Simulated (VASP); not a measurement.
# AgPt3 (Pm-3m) in VASP: a series of runs

AgPt3 is run at these levels: LDA; tasks: single point.

All numbers are computed with VASP 6.6.1; they aren't measurements. Logs are shortened: lines on timing, memory, paths and dates and some standing lists are left out, and cuts for length are marked.

### Step 1. The cell of the first run

It takes space group Pm-3m (No. 221, cubic). Conventional cell: a = 3.925 Å, b = 3.925 Å, c = 3.925 Å, α = 90.00°, β = 90.00°, γ = 90.00°. Ag (site symmetry m-3m) has 12 Pt at 2.78 Å within 3.7 Å. Pt (site symmetry 4/mmm) has 4 Ag at 2.78 Å and 8 Pt at 2.78 Å within 3.7 Å.

### Step 2. Single point, LDA

Contents of INCAR:

```
PREC     = Accurate       # precision mode
ENCUT    = 500            # plane-wave cutoff, eV
EDIFF    = 1E-6           # SCF threshold, eV
ISMEAR   = 1              # smearing method
SIGMA    = 0.1            # smearing width, eV
LREAL    = F              # projectors in reciprocal space
LASPH    = T              # aspherical terms in the spheres
NELM     = 120            # most SCF steps
ALGO     = Normal         # electronic algorithm
ISIF     = 2              # what is computed and relaxed
LWAVE    = F              # write WAVECAR
LCHARG   = F              # write CHGCAR
NBANDS   = 28             # bands
GGA_COMPAT= F
```

Contents of KPOINTS:

```
Automatic mesh
0
Gamma
  5 5 5
```

Contents of POSCAR:

```
AgPt3
1.0
    3.9251066942      0.0000000000      0.0000000000
    0.0000000000      3.9251066942      0.0000000000
    0.0000000000      0.0000000000      3.9251066942
Ag Pt
1 3
Direct
    0.0000000000      0.0000000000      0.0000000000
    0.0000000000      0.5000000000      0.5000000000
    0.5000000000      0.0000000000      0.5000000000
    0.5000000000      0.5000000000      0.0000000000
```

Potentials or basis: VASP PAW LDA potentials, release 64 (Ag, Pt).

Command:

```console
$ cat potpaw_LDA.64/Ag/POTCAR potpaw_LDA.64/Pt/POTCAR > POTCAR
$ mpirun -np 1 vasp_std > vasp.out
```

OUTCAR:

```text
PREC = Accurate
   ENCUT = 500
   EDIFF = 1E-6
   ISMEAR = 1
   LREAL = F
   LASPH = T
   NELM = 120
   ISIF = 2

 ion  position               nearest neighbor table
   1  0.000  0.000  0.000-   2 2.78   3 2.78   4 2.78   2 2.78   3 2.78   2 2.78   4 2.78   2 2.78
                             3 2.78   4 2.78   3 2.78   4 2.78
   2  0.000  0.500  0.500-   1 2.78   3 2.78   4 2.78   1 2.78   4 2.78   1 2.78   3 2.78   1 2.78
                             3 2.78   4 2.78   4 2.78   3 2.78
   3  0.500  0.000  0.500-   1 2.78   2 2.78   4 2.78   1 2.78   4 2.78   2 2.78   4 2.78   4 2.78
                             1 2.78   2 2.78   1 2.78   2 2.78
   4  0.500  0.500  0.000-   1 2.78   2 2.78   3 2.78   2 2.78   3 2.78   1 2.78   3 2.78   3 2.78
                             1 2.78   2 2.78   2 2.78   1 2.78

  LATTYP: Found a simple cubic cell.
 ALAT       =     3.9251066942

  Lattice vectors:

 A1 = (   3.9251066942,   0.0000000000,   0.0000000000)
 A2 = (   0.0000000000,   3.9251066942,   0.0000000000)
 A3 = (   0.0000000000,   0.0000000000,   3.9251066942)

Analysis of symmetry for initial positions (statically):
=====================================================================
 Subroutine PRICEL returns:
 Original cell was already a primitive cell.

 Routine SETGRP: Setting up the symmetry group for a
 simple cubic supercell.

 Subroutine GETGRP returns: Found 48 space group operations
 (whereof 48 operations were pure point group operations)
 out of a pool of 48 trial point group operations.

The static configuration has the point symmetry O_h .

Analysis of symmetry for dynamics (positions and initial velocities):
=====================================================================
 Subroutine PRICEL returns:
 Original cell was already a primitive cell.

 Routine SETGRP: Setting up the symmetry group for a
 simple cubic supercell.

 Subroutine GETGRP returns: Found 48 space group operations
 (whereof 48 operations were pure point group operations)
 out of a pool of 48 trial point group operations.

The dynamic configuration has the point symmetry O_h .

 Subroutine INISYM returns: Found 48 space group operations
 (whereof 48 operations are pure point group operations),
 and found     1 'primitive' translations

----------------------------------------------------------------------------------------

                                     Primitive cell

  volume of cell :      60.4720

  direct lattice vectors                    reciprocal lattice vectors
     3.925106694  0.000000000  0.000000000     0.254770145  0.000000000  0.000000000
     0.000000000  3.925106694  0.000000000     0.000000000  0.254770145  0.000000000
     0.000000000  0.000000000  3.925106694     0.000000000  0.000000000  0.254770145

  length of vectors
     3.925106694  3.925106694  3.925106694     0.254770145  0.254770145  0.254770145

  position of ions in fractional coordinates (direct lattice)
     0.000000000  0.000000000  0.000000000
     0.000000000  0.500000000  0.500000000
     0.500000000  0.000000000  0.500000000
     0.500000000  0.500000000  0.000000000

  ion indices of the primitive-cell ions
   primitive index   ion index
                 1           1
                 2           2
                 3           3
                 4           4

----------------------------------------------------------------------------------------

 KPOINTS: Automatic mesh

Automatic generation of k-mesh.
 Grid dimensions read from file:
 generate k-points for:    5    5    5

 Generating k-lattice:

  Cartesian coordinates                     Fractional coordinates (reciprocal lattice)
     0.050954029  0.000000000  0.000000000     0.200000000  0.000000000  0.000000000
     0.000000000  0.050954029  0.000000000     0.000000000  0.200000000  0.000000000
     0.000000000  0.000000000  0.050954029     0.000000000  0.000000000  0.200000000

  Length of vectors
     0.050954029  0.050954029  0.050954029

  Shift w.r.t. Gamma in fractional coordinates (k-lattice)
     0.000000000  0.000000000  0.000000000

 Subroutine IBZKPT returns following result:
 ===========================================

 Found     10 irreducible k-points:

 Following reciprocal coordinates:
            Coordinates               Weight
  0.000000  0.000000  0.000000      1.000000
  0.200000  0.000000  0.000000      6.000000
  0.400000  0.000000  0.000000      6.000000
  0.200000  0.200000  0.000000     12.000000
  0.400000  0.200000  0.000000     24.000000
  0.400000  0.400000  0.000000     12.000000
  0.200000  0.200000  0.200000      8.000000
  0.400000  0.200000  0.200000     24.000000
  0.400000  0.400000  0.200000     24.000000
  0.400000  0.400000  0.400000      8.000000
   k-points           NKPTS =     10   k-points in BZ     NKDIM =     10   number of bands    NBANDS=     28
   number of dos      NEDOS =    301   number of ions     NIONS =      4
   total plane-waves  NPLWV =  27000
   dimension x,y,z NGX =    30 NGY =   30 NGZ =   30
   dimension x,y,z NGXF=    60 NGYF=   60 NGZF=   60
   ions per type =               1   3
   NGX,Y,Z   is equivalent  to a cutoff of  12.71, 12.71, 12.71 a.u.
   NGXF,Y,Z  is equivalent  to a cutoff of  25.41, 25.41, 25.41 a.u.
 SYSTEM =  unknown system
   PREC   = accura    normal or accurate (medium, high low for compatibility)
   ISTART =      0    job   : 0-new  1-cont  2-samecut
   ICHARG =      2    charge: 1-file 2-atom 10-const
   ISPIN  =      1    spin polarized calculation?
   LNONCOLLINEAR =      F non collinear calculations
   LSORBIT =      F    spin-orbit coupling
   LASPH  =      T    aspherical Exc in radial PAW
   ENCUT  =  500.0 eV  36.75 Ry    6.06 a.u.   7.16  7.16  7.16*2*pi/ulx,y,z
   NELM   =    120;   NELMIN=  2; NELMDL= -5     # of ELM steps
   EDIFF  = 0.1E-05   stopping-criterion for ELM
   LREAL  =      F    real-space projection
   EDIFFG = 0.1E-04   stopping-criterion for IOM
   NSW    =      0    number of steps for IOM
   IBRION =     -1    ionic relax: 0-MD 1-quasi-New 2-CG
   NFREE  =      0    steps in history (QN), initial steepest desc. (CG)
   ISIF   =      2    stress and relaxation
   ISYM   =      2    0-nonsym 1-usesym 2-fastsym
   POTIM  = 0.5000    time-step for ionic-motion
   TEBEG  =    0.0;   TEEND  =   0.0 temperature during run
   PSTRESS=    0.0 pullay stress
   NELECT =      41.0000    total number of electrons
   NUPDOWN=      -1.0000    fix difference up-down
   EMIN   =  10.00;   EMAX   =-10.00  energy-range for DOS
   EFERMI =   0.00;   METHOD = LEGACY
   ISMEAR =     1;   SIGMA  =   0.10  broadening in eV -4-tet -1-fermi 0-gaus
   EFERMI_NEDOS =   21; number of points for ismear=-14 and -15
   IALGO  =     38    algorithm
   IMIX   =      4    mixing-type and parameters
     AMIX     =   0.40;   BMIX     =  1.00
     AMIX_MAG =   1.60;   BMIX_MAG =  1.00
  volume/ion in A,a.u.               =      15.12       102.02
  Fermi-wavevector in a.u.,A,eV,Ry     =   1.438196  2.717796 28.142384  2.068407
  Thomas-Fermi vector in A             =   2.557189
   LORBIT       =      0    0 simple, 1 ext, 2 COOP (PROOUT), +10 PAW based schemes
   GGA     = CA    functional components
   LHFCALC =     F    Hartree Fock is set to
   AEXX    =    0.0000 exact exchange contribution
   IVDW    =     0    specifies the selected vdW correction
   LEPSILON=     F    determine dielectric tensor
   LRPA    =     F    only Hartree local field effects (RPA)
 non-spin polarized calculation
 Methfessel and Paxton  Order N= 1 SIGMA  =   0.10
  energy-cutoff  :      500.00
  volume of cell :       60.47
 maximum number of plane-waves:      1551
 NGX is ok and might be reduce to    30

 number of electron      41.0000018 magnetization

 Free energy of the ion-electron system (eV)
  ---------------------------------------------------
  ext. energy  EPLUGINS =         0.00000000
  ---------------------------------------------------
  free energy    TOTEN  =       -26.09227401 eV

  energy without entropy =      -26.08660235  energy(sigma->0) =      -26.09038346

 E-fermi :  10.5172     XC(G=0): -13.5800

 val. band max:       10.4984986738   @ k =   0.4000   0.2000   0.0000
 cond. band min:      10.5410890857   @ k =   0.4000   0.2000   0.0000
 fundamental gap:      0.0425904119
 Fermi energy:        10.5172228934

 k-point     1 :       0.0000    0.0000    0.0000
  band No.  band energies     occupation
      1       0.9041      2.00000
      2       3.6608      2.00000
      3       3.6608      2.00000
      4       3.8118      2.00000
      5       4.0635      2.00000
      6       4.0635      2.00000
[... 20 lines left out ...]
     27      20.5112      0.00000
     28      21.8139      0.00000

 k-point     2 :       0.2000    0.0000    0.0000
  band No.  band energies     occupation
      1       1.4138      2.00000
      2       3.8684      2.00000
      3       3.9915      2.00000
      4       4.1462      2.00000
      5       4.2587      2.00000
      6       4.3649      2.00000
[... 20 lines left out ...]
     27      21.5165      0.00000
     28      21.5165      0.00000

 k-point     3 :       0.4000    0.0000    0.0000
  band No.  band energies     occupation
      1       2.7427      2.00000
      2       4.0077      2.00000
      3       4.6659      2.00000
      4       4.7830      2.00000
      5       4.9184      2.00000
      6       5.2198      2.00000
[... 20 lines left out ...]
     27      19.8464      0.00000
     28      19.8464      0.00000

 k-point     4 :       0.2000    0.2000    0.0000
  band No.  band energies     occupation
      1       1.8873      2.00000
      2       4.1656      2.00000
      3       4.1854      2.00000
      4       4.3830      2.00000
      5       4.5154      2.00000
      6       4.5566      2.00000
[... 144 lines left out ...]
     27      21.1586      0.00000
     28      23.4014      0.00000

 k-point     9 :       0.4000    0.4000    0.2000
  band No.  band energies     occupation
      1       3.6970      2.00000
      2       4.2129      2.00000
      3       4.3045      2.00000
      4       4.7928      2.00000
      5       5.6742      2.00000
      6       5.9798      2.00000
[... 20 lines left out ...]
     27      18.9707      0.00000
     28      21.0005      0.00000

 k-point    10 :       0.4000    0.4000    0.4000
  band No.  band energies     occupation
      1       3.4503      2.00000
      2       3.6878      2.00000
      3       3.6878      2.00000
      4       4.2169      2.00000
      5       5.9899      2.00000
      6       5.9899      2.00000
[... 20 lines left out ...]
     27      17.1269      0.00000
     28      18.6554      0.00000

------------------------ aborting loop because EDIFF is reached ----------------------------------------

  FORCE on cell =-STRESS in cart. coord.  units (eV):
  Direction    XX          YY          ZZ          XY          YZ          ZX
  --------------------------------------------------------------------------------------
  -------------------------------------------------------------------------------------
  Total       -0.5650172     -0.5650172     -0.5650172     -0.0000000     -0.0000000     -0.0000000
  in kB      -14.9698637    -14.9698637    -14.9698637     -0.0000000     -0.0000000     -0.0000000
  external PRESSURE =     -14.9698637 kB  Pullay stress =       0.0000000 kB

 VOLUME and BASIS-vectors are now :
 -----------------------------------------------------------------------------
  energy-cutoff  :      500.00
  volume of cell :       60.47
      direct lattice vectors                 reciprocal lattice vectors
     3.925106694  0.000000000  0.000000000     0.254770145  0.000000000  0.000000000
     0.000000000  3.925106694  0.000000000     0.000000000  0.254770145  0.000000000
     0.000000000  0.000000000  3.925106694     0.000000000  0.000000000  0.254770145

 POSITION                                       TOTAL-FORCE (eV/Angst)
 -----------------------------------------------------------------------------------
      0.00000      0.00000      0.00000         0.000000      0.000000      0.000000
      0.00000      1.96255      1.96255         0.000000      0.000000      0.000000
      1.96255      0.00000      1.96255         0.000000      0.000000      0.000000
      1.96255      1.96255      0.00000         0.000000      0.000000      0.000000
 -----------------------------------------------------------------------------------
    total drift:                                0.000000      0.000000     -0.000000

  FREE ENERGIE OF THE ION-ELECTRON SYSTEM (eV)
  ---------------------------------------------------
  free  energy   TOTEN  =       -26.0922740112 eV

  energy  without entropy=      -26.0866023547  energy(sigma->0) =      -26.09038346
```

It took 16 s on 1 thread of Intel Xeon 8481C, shared host; peak memory 0.15 GiB.

Results:

```yaml
Free_energy: -26.0923 eV
Pressure: -1.5 GPa
Band_gap_on_the_k_mesh: zero (an odd number of electrons rules out a gap without spin polarisation)
```

Caveat: spin-orbit coupling is left out, which moves the levels of the heavy elements.

### Step 3. Single point, LDA

This run uses another cell than the first one, of 14.82 Å³/atom.

Contents of INCAR:

```
ALGO = Normal
EDIFF = 1E-6
ENCUT = 500
GGA_COMPAT = False
ISIF = 2
ISMEAR = 1
LASPH = True
LCHARG = False
LREAL = False
LWAVE = False
NBANDS = 28
NELM = 120
PREC = Accurate
SIGMA = 0.1
```

Contents of KPOINTS:

```
k-points
0
Gamma
  5 5 5
```

Contents of POSCAR:

```
AgPt3
1.0
    3.8990254808      0.0000000000      0.0000000000
    0.0000000000      3.8990254808      0.0000000000
    0.0000000000      0.0000000000      3.8990254808
Ag Pt
1 3
Direct
    0.0000000000      0.0000000000      0.0000000000
    0.0000000000      0.5000000000      0.5000000000
    0.5000000000      0.0000000000      0.5000000000
    0.5000000000      0.5000000000      0.0000000000
```

Potentials or basis: VASP PAW LDA potentials, release 64 (Ag, Pt).

Command:

```console
$ cat potpaw_LDA.64/Ag/POTCAR potpaw_LDA.64/Pt/POTCAR > POTCAR
$ mpirun -np 1 vasp_std > vasp.out
```

OUTCAR:

```text
EDIFF = 1E-6
   ENCUT = 500
   ISIF = 2
   ISMEAR = 1
   LASPH = True
   LREAL = False
   NELM = 120
   PREC = Accurate

 ion  position               nearest neighbor table
   1  0.000  0.000  0.000-   2 2.76   3 2.76   4 2.76   2 2.76   3 2.76   2 2.76   4 2.76   2 2.76
                             3 2.76   4 2.76   3 2.76   4 2.76
   2  0.000  0.500  0.500-   1 2.76   3 2.76   4 2.76   1 2.76   4 2.76   1 2.76   3 2.76   1 2.76
                             3 2.76   4 2.76   4 2.76   3 2.76
   3  0.500  0.000  0.500-   1 2.76   2 2.76   4 2.76   1 2.76   4 2.76   2 2.76   4 2.76   4 2.76
                             1 2.76   2 2.76   1 2.76   2 2.76
   4  0.500  0.500  0.000-   1 2.76   2 2.76   3 2.76   2 2.76   3 2.76   1 2.76   3 2.76   3 2.76
                             1 2.76   2 2.76   2 2.76   1 2.76

  LATTYP: Found a simple cubic cell.
 ALAT       =     3.8990254808

  Lattice vectors:

 A1 = (   3.8990254808,   0.0000000000,   0.0000000000)
 A2 = (   0.0000000000,   3.8990254808,   0.0000000000)
 A3 = (   0.0000000000,   0.0000000000,   3.8990254808)

Analysis of symmetry for initial positions (statically):
[... 163 lines left out ...]

 val. band max:       10.8729393661   @ k =   0.4000   0.2000   0.0000
 cond. band min:      10.9159865977   @ k =   0.4000   0.2000   0.0000
 fundamental gap:      0.0430472316
 Fermi energy:        10.8900218953

 k-point     1 :       0.0000    0.0000    0.0000
  band No.  band energies     occupation
      1       1.0700      2.00000
      2       3.8308      2.00000
      3       3.8308      2.00000
      4       3.9728      2.00000
      5       4.2420      2.00000
      6       4.2420      2.00000
[... 299 lines left out ...]
     27      17.6449      0.00000
     28      19.1862      0.00000

------------------------ aborting loop because EDIFF is reached ----------------------------------------

  FORCE on cell =-STRESS in cart. coord.  units (eV):
  Direction    XX          YY          ZZ          XY          YZ          ZX
  --------------------------------------------------------------------------------------
  -------------------------------------------------------------------------------------
  Total        1.3678683      1.3678683      1.3678683      0.0000000     -0.0000000     -0.0000000
  in kB       36.9731653     36.9731653     36.9731653      0.0000000     -0.0000000     -0.0000000
  external PRESSURE =      36.9731653 kB  Pullay stress =       0.0000000 kB

 VOLUME and BASIS-vectors are now :
 -----------------------------------------------------------------------------
  energy-cutoff  :      500.00
  volume of cell :       59.27
      direct lattice vectors                 reciprocal lattice vectors
     3.899025481  0.000000000  0.000000000     0.256474343  0.000000000  0.000000000
     0.000000000  3.899025481  0.000000000     0.000000000  0.256474343  0.000000000
     0.000000000  0.000000000  3.899025481     0.000000000  0.000000000  0.256474343

 POSITION                                       TOTAL-FORCE (eV/Angst)
 -----------------------------------------------------------------------------------
      0.00000      0.00000      0.00000         0.000000      0.000000      0.000000
      0.00000      1.94951      1.94951         0.000000      0.000000      0.000000
      1.94951      0.00000      1.94951         0.000000      0.000000      0.000000
      1.94951      1.94951      0.00000         0.000000      0.000000      0.000000
 -----------------------------------------------------------------------------------
    total drift:                                0.000000      0.000000      0.000000

  FREE ENERGIE OF THE ION-ELECTRON SYSTEM (eV)
  ---------------------------------------------------
  free  energy   TOTEN  =       -26.0837199711 eV

  energy  without entropy=      -26.0787212999  energy(sigma->0) =      -26.08205375
```

OSZICAR:

```text
N       E                     dE             d eps       ncg     rms          rms(c)
DAV:   1     0.266534983627E+03    0.26653E+03   -0.20245E+04   560   0.136E+03
DAV:   2    -0.188976952937E+02   -0.28543E+03   -0.27388E+03   620   0.326E+02
DAV:   3    -0.276150404142E+02   -0.87173E+01   -0.85986E+01   612   0.577E+01
DAV:   4    -0.276782151756E+02   -0.63175E-01   -0.63144E-01   604   0.502E+00
DAV:   5    -0.276788369666E+02   -0.62179E-03   -0.62178E-03   592   0.544E-01    0.246E+01
DAV:   6    -0.262348376407E+02    0.14440E+01   -0.30250E+00   584   0.152E+01    0.133E+01
DAV:   7    -0.261121123772E+02    0.12273E+00   -0.42071E-01   604   0.528E+00    0.464E+00
DAV:   8    -0.260928624607E+02    0.19250E-01   -0.10570E-01   588   0.523E+00    0.204E+00
DAV:   9    -0.260838182860E+02    0.90442E-02   -0.25754E-02   588   0.233E+00    0.167E-01
DAV:  10    -0.260837198260E+02    0.98460E-04   -0.10517E-03   588   0.332E-01    0.844E-02
DAV:  11    -0.260837217942E+02   -0.19682E-05   -0.12993E-04   588   0.127E-01    0.193E-02
DAV:  12    -0.260837203307E+02    0.14634E-05   -0.16660E-05   588   0.292E-02    0.106E-02
DAV:  13    -0.260837199711E+02    0.35964E-06   -0.14685E-06   308   0.920E-03
   1 F= -.26083720E+02 E0= -.26082054E+02  d E =-.499867E-02
```

stdout:

```text
POSCAR found type information on POSCAR AgPt
 POSCAR found :  2 types and       4 ions
 scaLAPACK will be used
 LDA part: xc-table for (Slater(with rela. corr.)+CA(PZ))
 , standard interpolation
 POSCAR, INCAR and KPOINTS ok, starting setup
 FFT: planning ... GRIDC
 FFT: planning ... GRID_SOFT
 FFT: planning ... GRID
 WAVECAR not read
 entering main loop
```

Run time: 17 s. Hardware: 1 thread of Intel Xeon (Emerald Rapids), shared host; peak memory 0.14 GiB.

Results:

```
Free energy            : -26.0837 eV
Pressure               : 3.7 GPa
Band gap on the k mesh : zero (an odd number of electrons rules out a gap without spin polarisation)
```

Levels at points of the mesh, in eV from the Fermi level:
```csv
k point,band 16,band 17,band 18,band 19,band 20,band 21,band 22,band 23,band 24,band 25
"(0.00, 0.00, 0.00)",-0.43,-0.43,0.33,0.75,0.75,0.75,1.94,1.94,1.94,8.75
```

Caveat: the cell stands under pressure; spin-orbit coupling is left out, which moves the levels of the heavy elements.

(Continued in part 2 of 2.)

The gap in the log of VASP goes by the Fermi energy; the results here count the filled bands.